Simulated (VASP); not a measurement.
Set up this calculation in VASP 6.6.1, as the native input.

- Task: single point
- Functional: PBE
- Potentials or basis: VASP PAW PBE potentials, release 64 (Sn_d, Bi_d, S)
- Cutoff: 520 eV
- k mesh: 4 × 4 × 4
- Occupations: gaussian, width 0.1 eV
- Spin: no spin polarisation
- Dipole correction: no
- Further INCAR settings: ALGO = Normal; EDIFF = 1e-06; NBANDS = 40

The structure of Sn2Bi2S lies in POSCAR:

```
Sn2Bi2S
1.0
    5.4281046550      0.0000000000      0.0000000000
    0.0000000000      5.4281046550      0.0000000000
    0.0000000000      0.0000000000      8.6427705855
Sn Bi S
2 2 1
Direct
    0.5000000000      0.0000000000      0.0000000000
    0.0000000000      0.5000000000      0.0000000000
    0.5000000000      0.5000000000      0.6659707660
    0.5000000000      0.5000000000      0.3340292340
    0.5000000000      0.5000000000      0.0000000000
```

The cell was generated, and may not be a known phase.

One way to write it, as run:

INCAR

```
SYSTEM = Sn2Bi2S
ALGO = Normal
EDIFF = 1E-6
ENCUT = 520
GGA = PE
ISIF = 2
ISMEAR = 0
LASPH = .True.
LCHARG = .False.
LREAL = .False.
LWAVE = .False.
NBANDS = 40
NELM = 100
PREC = Accurate
SIGMA = 0.1
```

KPOINTS

```
k-points
0
Gamma
  4 4 4
  0 0 0
```

Potentials or basis: VASP PAW PBE potentials, release 64 (Sn_d, Bi_d, S).

Command:

```sh
$ cat potpaw_PBE.64/Sn_d/POTCAR potpaw_PBE.64/Bi_d/POTCAR potpaw_PBE.64/S/POTCAR > POTCAR
$ mpirun -np 1 vasp_std > vasp.out
```

It gave:

```yaml
Pressure: -0.1 GPa
Largest_force: 0.013 eV/Å
Band_gap_on_the_k_mesh: zero (bands 32 and 33 overlap by 1.69 eV)
```

Caveat: spin-orbit coupling is left out, which moves the levels of the heavy elements.

It took 2.2 min on 1 thread of Intel(R) Xeon(R) Platinum 8259CL CPU @ 2.50GHz (Skylake/Cascade Lake), with other jobs on the host, peak memory 0.4 GiB.
